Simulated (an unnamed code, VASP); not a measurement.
One calculation of ZnO, two programs

```
CELL_PARAMETERS angstrom
0.00000 2.34469 2.16492
2.34469 0.00000 2.16492
2.34469 2.34469 0.00000
ATOMIC_POSITIONS crystal
Zn 0.00000 0.00000 0.00000
O 0.25000 0.25000 0.25000
```

Change from the starting cell: epitaxial_xy strain +3.0%.

Alike in both runs: task single point; functional PBE; k mesh 10 × 10 × 10; occupations fermi-dirac, width 0.02 eV; no spin polarisation.

|  | VASP | unnamed code |
| --- | --- | --- |
| version | VASP 6.6.1 | unnamed code |
| potentials or method | VASP PAW PBE potentials, release 64 (Zn, O) | plane waves, PAW |
| plane-wave cutoff (eV) | 600 | 420 |
| valence electrons in the cell | 18 | 18 |

The unnamed code gave:

| Quantity | Value |
| --- | --- |
| pressure (GPa) | 4.3 |
| traceless stress, the component that is largest in VASP (GPa) | 1.52 |

**Question.** Which values does VASP return?

**Answer.** Pressure (GPa): 5.1; traceless stress, the component that is largest in VASP (GPa): 1.42.

Time and hardware:

|  | VASP | unnamed code |
| --- | --- | --- |
| wall time | not given | 2 s |
| run on | 1 core | 2 threads |
| processor | Intel Xeon 8259CL | Arm Neoverse V1 |
| launch command | `mpirun -np 1 vasp_std > vasp.out` | `dft run input.yaml --threads 2 --pin off --max-ram 2211MiB --backend cpu --events-out ev --progress --plain --runs-dir out` |

Each run was timed once on a shared host, so it is rough. A run may also have computed things that aren't shown. The unnamed code was a development build. These times show the scale of the cost.
